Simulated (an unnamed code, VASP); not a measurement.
Bi in VASP and in the unnamed code

Contents of INCAR:

```
PREC = Accurate
ENCUT = 520
EDIFF = 1E-6
ISMEAR = 0
SIGMA = 0.15
LREAL = False
LASPH = True
NELM = 80
ALGO = Fast
ISIF = 2
LWAVE = False
LCHARG = False
GGA = PS
NBANDS = 22
```

The input KPOINTS:

```
Automatic mesh
0
Gamma
  12 12 12
```

The input POSCAR:

```
Bi
1.0
    2.3070946736      1.3320017308      3.9540000000
   -2.3070946736      1.3320017308      3.9540000000
    0.0000000000     -2.6640034616      3.9540000000
Bi
2
Direct
    0.2338900000      0.2338900000      0.2338900000
    0.7661100000      0.7661100000      0.7661100000
```

Input for the unnamed code:

```yaml
crystal:
  lattice:
    - [2.3070946736, 1.3320017308, 3.954]
    - [-2.3070946736, 1.3320017308, 3.954]
    - [0.0, -2.6640034616, 3.954]
  atoms:
    - { symbol: Bi, position: [0.23389, 0.23389, 0.23389] }
    - { symbol: Bi, position: [0.76611, 0.76611, 0.76611] }
basis:
  ecutwfc: 420
kpoints:
  mp_grid: { grid: [12, 12, 12] }
hamiltonian:
  xc: pbesol
scf:
  occupations: { method: gaussian, width: 0.15 }
output:
  forces: true
  stress: true
  eigenvalues: true
```

Change from the starting cell: strain +0.015 along x and y, +0.000 along z, atoms carried along.

Alike in both runs: task single point; functional PBEsol; k mesh 12 × 12 × 12; occupations gaussian, width 0.15 eV; no spin polarisation.

|  | VASP | unnamed code |
| --- | --- | --- |
| version | VASP 6.6.1 | unnamed code |
| potentials or method | VASP PAW PBE potentials, release 64 (Bi_d) | scalar-relativistic, plane waves, PAW |
| plane-wave cutoff (eV) | 520 | 420 |
| valence electrons in the cell | 30 | 30 |

```tsv
	VASP	unnamed code	unnamed code less VASP
gap on the k mesh at the Fermi level (eV)	none	none	-
pressure (GPa)	-2.0	-2.0	+0.04
traceless stress, the component that is largest in VASP (GPa)	0.52	0.52	-0.001
rms of the force components (eV/Å)	0.014	0.011	-0.0032
```

VASP's potentials were made for PBE, not for PBEsol. Atom by atom the forces differ by 0.003 eV/Å (rms over components). A gap of «none» marks a metal or a gap that the smearing closes. With one functional, cell and mesh, what is left measures potentials, basis and numerics.

Neither program's run includes spin-orbit coupling.

Time and hardware:

- unnamed code: 14 s of wall time on 1 thread of an Arm Neoverse V1, started by `dft run input.yaml --threads 1 --pin off --max-ram 2560MiB --backend cpu --events-out ev --progress --plain --runs-dir out`.

Each run was timed once on a host shared with other jobs, which can slow it. A run may also have computed things that aren't shown. The unnamed code was a development build. These times show the scale of the cost.
